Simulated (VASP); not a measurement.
## AcBr2: single point with PBEsol

Crystal: AcBr2.

```xyz
3
Lattice="2.0432 1.1796 10.5280 -2.0432 1.1796 10.5280 0.0000 -2.3593 10.5280" Properties=species:S:1:pos:R:3 pbc="T T T"
Ac    0.0000    0.0000    0.0000
Br    0.0000    0.0000    8.4883
Br    0.0000    0.0000   23.0958
```

```json
{
  "Program": "VASP 6.6.1",
  "Task": "single point",
  "Functional": "PBEsol",
  "Potentials or basis": "VASP PAW PBE potentials, release 64 (Ac, Br)",
  "Cutoff": "520 eV",
  "k mesh": "10 × 10 × 10",
  "Occupations": "gaussian, width 0.05 eV",
  "Spin": "no spin polarisation"
}
```

* Pressure: 0.0 GPa
* Largest force: 0.006 eV/Å
* Band gap on the k mesh: zero (an odd number of electrons rules out a gap without spin polarisation)

Forces in eV/Å, atoms in the order of the input:
```
Ac   0.000  0.000  0.000
Br   0.000  0.000  0.006
Br   0.000  0.000 -0.006
```

Levels at points of the mesh, in eV from the Fermi level:
```tsv
k point	band 11	band 12	band 13	band 14	band 15	band 16
(0.00, 0.00, 0.00)	-3.76	-3.76	-0.16	1.40	1.44	1.44
(0.50, 0.00, 0.00)	-4.14	-3.93	-0.74	2.54	3.24	3.44
(0.50, 0.50, 0.00)	-4.14	-3.93	-0.75	2.53	3.24	3.45
(0.50, 0.50, 0.50)	-3.76	-3.76	-0.10	1.44	1.44	1.47
```

It took 42 min on 1 thread of Intel(R) Xeon(R) Platinum 8259CL CPU @ 2.50GHz (Skylake/Cascade Lake) (shared host), peak memory 1.2 GiB.

Caveat: the PAW data sets were made with another functional, which shifts forces and pressure a little; spin-orbit coupling is left out, which moves the levels of the heavy elements; an odd number of electrons without spin polarisation forces a metal; a magnetic or distorted state may lie lower.
